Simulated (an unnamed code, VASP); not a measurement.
**Hg: VASP beside the unnamed code**

```xyz
2
Lattice="0.0000 2.6858 2.6858 2.6858 0.0000 2.6858 2.6858 2.6858 0.0000" Properties=species:S:1:pos:R:3 pbc="T T T"
Hg   -0.6714   -0.6714   -0.6714
Hg    0.6714    0.6714    0.6714
```

Change from the starting cell: volume scaled by 0.58, LAPW.

Alike in both runs: task single point; functional LDA; k mesh 12 × 12 × 12; occupations fermi-dirac, width 0.1 eV; no spin polarisation.

```csv
,VASP,unnamed code
version,VASP 6.6.1,unnamed code
potentials or method,"VASP PAW LDA potentials, release 64 (Hg), cutoff 520 eV","all-electron LAPW, scalar-relativistic"
```

|  | VASP | unnamed code | unnamed code less VASP |
| --- | --- | --- | --- |
| pressure (GPa) | 88.7 | 82.3 | -6.33 |

LDA's correlation is that of Perdew and Zunger in VASP and of Perdew and Wang (1992) in the unnamed code. Both programs put the cell under a high pressure, so it lies far from rest at this level. The unnamed code ran all-electron here, and VASP with PAW potentials.

Neither program's run includes spin-orbit coupling. Noted on VASP's run: the cell as given lies far from equilibrium.

How long it took:

- unnamed code: 78 s of wall time on 1 thread of an Arm Neoverse V1, started by `dft run input.yaml --threads 1 --pin off --max-ram 2048MiB --backend cpu --events-out ev --progress --plain --runs-dir out`.

Each time is that of a single run on a host shared with other jobs, which can slow it. A run may also have computed things that aren't shown. The unnamed code was a development build. These times show the scale of the cost.
